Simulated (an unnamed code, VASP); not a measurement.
# Se in VASP and in the unnamed code

```
CELL_PARAMETERS angstrom
4.06639 0.00000 0.00000
-2.03319 3.52160 0.00000
0.00000 0.00000 5.12810
ATOMIC_POSITIONS crystal
Se 0.24744 0.00000 0.16667
Se 0.00000 0.24744 0.83333
Se 0.75256 0.75256 0.50000
```

Alike in both runs: task relaxation of cell and atoms; functional PBE; k mesh 12 × 12 × 8; occupations gaussian, width 0.02 eV; no spin polarisation.

```csv
,VASP,unnamed code
version,VASP 6.6.1,unnamed code
potentials or method,"VASP PAW PBE potentials, release 64 (Se), cutoff 600 eV","scalar-relativistic, plane waves, PAW"
valence electrons in the cell,18,48
```

```tsv
	VASP	unnamed code	unnamed code less VASP
gap on the k mesh at the Fermi level, each at its own relaxed structure (eV)	1.02	1.04	+0.018
relaxed volume (Å³/atom)	29.83	29.85	+0.019
relaxed length of the cell vector where the two differ most in proportion (Å)	5.047	5.043	-0.0037
```

VASP's potentials hold 18 valence electrons a cell and the unnamed code's 48, so a difference there can come from the potentials and not from the codes.

Noted on VASP's run: the volume moved by over 15 %.

How long it took:

- unnamed code: 5.1 min of wall time on 1 thread (processor not recorded), started by `dft run input.yaml --threads 1 --pin off --max-ram 2560MiB --backend cpu --events-out ev --progress --plain --runs-dir out`.

Each time is that of a single run on a shared host, so it is rough. The unnamed code's time covers its whole relaxation, of 12 steps. The unnamed code was a development build. These times show the scale of the cost.
